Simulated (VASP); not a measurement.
Rh: single point with PBEsol

Crystal: Rh.

```
CELL_PARAMETERS angstrom
1.89000 1.89000 0.00000
-1.89000 1.89000 0.00000
0.00000 0.00000 3.78000
ATOMIC_POSITIONS crystal
Rh 0.00000 0.00000 0.00000
Rh 0.50000 0.50000 0.50000
```

| Item | Value |
| --- | --- |
| Program | VASP 6.6.1 |
| Task | single point |
| Functional | PBEsol |
| Potentials or basis | VASP PAW PBE potentials, release 64 (Rh_pv) |
| Cutoff | 520 eV |
| k mesh | 20 × 20 × 14, shifted |
| Occupations | gaussian, width 0.1 eV |
| Spin | no spin polarisation |

```json
{"Pressure": "-0.1 GPa", "Band gap on the k mesh": "zero (bands 15 and 16 overlap by 2.24 eV)"}
```

Levels at points of the mesh, in eV from the Fermi level:
```tsv
k point	band 12	band 13	band 14	band 15	band 16	band 17	band 18	band 19
(0.03, 0.03, 0.04)	-3.16	-1.04	-1.01	0.53	0.79	1.00	3.35	12.51
```

Wall time 66 s on 1 thread of Intel(R) Xeon(R) 6975P-C (Granite Rapids), on a shared host, peak memory 0.27 GiB.

Caveat: the PAW data sets were made with another functional, which shifts forces and pressure a little.
